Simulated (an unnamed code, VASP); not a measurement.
**One calculation of YHf2Ge3, two programs**

```
Y Hf Ge
1.0
     5.82709    0.00000    0.00000
    -2.91355    5.04641    0.00000
     0.00000    0.00000    4.37790
Y Hf Ge
1 2 3
Cartesian
  0.0000 0.0000 0.0000
  0.0000 3.3643 0.0000
  2.9135 1.6821 0.0000
  2.9135 0.0000 2.1889
  1.4568 2.5232 2.1889
  -1.4568 2.5232 2.1889
```

Change from the starting cell: species swapped into the TbB2Ru3 type (P6/mmm, No. 191).

Alike in both runs: functional PBE; k mesh 6 × 6 × 10; occupations gaussian, width 0.1 eV; no spin polarisation.

The unnamed code relaxed the structure, and its values are those at the end. VASP's run is a single point on that final structure, the one shown.

|  | VASP | unnamed code |
| --- | --- | --- |
| version | VASP 6.6.1 | unnamed code |
| potentials or method | VASP PAW PBE potentials, release 64 (Y_sv, Hf_pv, Ge_d) | scalar-relativistic, plane waves, PAW |
| plane-wave cutoff (eV) | 520 | 420 |
| valence electrons in the cell | 73 | 105 |

|  | VASP | unnamed code | unnamed code less VASP |
| --- | --- | --- | --- |
| gap on the k mesh at the Fermi level (eV) | none | none | - |
| pressure (GPa) | -0.2 | 0.0 | +0.15 |

A gap of «none» marks a metal or a gap that the smearing closes. VASP's potentials hold 73 valence electrons a cell and the unnamed code's 105, so a difference there can come from the potentials and not from the codes.

Neither program's run includes spin-orbit coupling.

Time and hardware:

- unnamed code: 49 s of wall time on 1 thread of an Intel Xeon 6975P-C (Granite Rapids), started by `dft run input.yaml --threads 1 --pin off --max-ram 2560MiB --backend cpu --events-out ev --progress --plain --runs-dir out`.

Each time is that of a single run on a shared host, so it is rough. The unnamed code's time covers its whole relaxation, of 5 steps. The unnamed code was a development build. These times show the scale of the cost.
